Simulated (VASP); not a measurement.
**GaAs: single point with LDA**

GaAs:

```
Ga As
1.0
     0.00000    2.80169    2.80169
     2.80169    0.00000    2.80169
     2.80169    2.80169    0.00000
Ga As
1 1
Direct
  0.00000 0.00000 0.00000
  0.25000 0.25000 0.25000
```

```json
{
 "Program": "VASP 6.6.1",
 "Task": "single point",
 "Functional": "LDA",
 "Potentials or basis": "VASP PAW LDA potentials, release 64 (Ga_d, As)",
 "Cutoff": "500 eV",
 "k mesh": "12 × 12 × 12",
 "Occupations": "gaussian, width 0.1 eV",
 "Spin": "no spin polarisation"
}
```

| Item | Value |
| --- | --- |
| Pressure | 0.3 GPa |
| Band gap on the k mesh | 0.54 eV |

Levels at points of the mesh, in eV from the valence-band top:
```csv
k point,band 5,band 6,band 7,band 8,band 9,band 10,band 11,band 12,band 13,band 14
"(0.00, 0.00, 0.00)",-14.89,-12.96,0.00,0.00,0.00,0.54,3.68,3.68,3.68,7.43
"(0.50, 0.00, 0.00)",-14.89,-11.11,-6.84,-1.19,-1.19,0.94,4.59,4.59,7.59,10.41
"(0.50, 0.50, 0.00)",-14.88,-10.34,-7.00,-2.79,-2.79,1.29,1.54,10.26,10.26,11.04
```

Wall time 64 s on 1 thread of Intel(R) Xeon(R) Processor (Emerald Rapids) (shared host), peak memory 0.18 GiB.

Caveat: semilocal functionals underestimate gaps, and a narrow one can read as zero. A k mesh can miss the band edges.
